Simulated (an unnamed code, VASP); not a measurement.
**MgSe in VASP and in the unnamed code**

```xyz
2
Lattice="0.0000 3.0080 3.0080 3.0080 0.0000 3.0080 3.0080 3.0080 0.0000" Properties=species:S:1:pos:R:3 pbc="T T T"
Mg    0.0000    0.0000    0.0000
Se    1.5040    1.5040    1.5040
```

Alike in both runs: task single point; functional PBE; k mesh 5 × 5 × 5; no spin polarisation.

|  | VASP | unnamed code |
| --- | --- | --- |
| version | VASP 6.6.1 | unnamed code |
| potentials or method | VASP PAW PBE potentials, release 64 (Mg, Se), cutoff 600 eV | plane waves, PAW |
| occupations | gaussian, width 0.01 eV | fixed |
| valence electrons in the cell | 8 | 26 |

```csv
,VASP,unnamed code,unnamed code less VASP
pressure (GPa),-0.5,-0.4,+0.05
```

VASP's potentials hold 8 valence electrons a cell and the unnamed code's 26, so a difference there can come from the potentials and not from the codes.
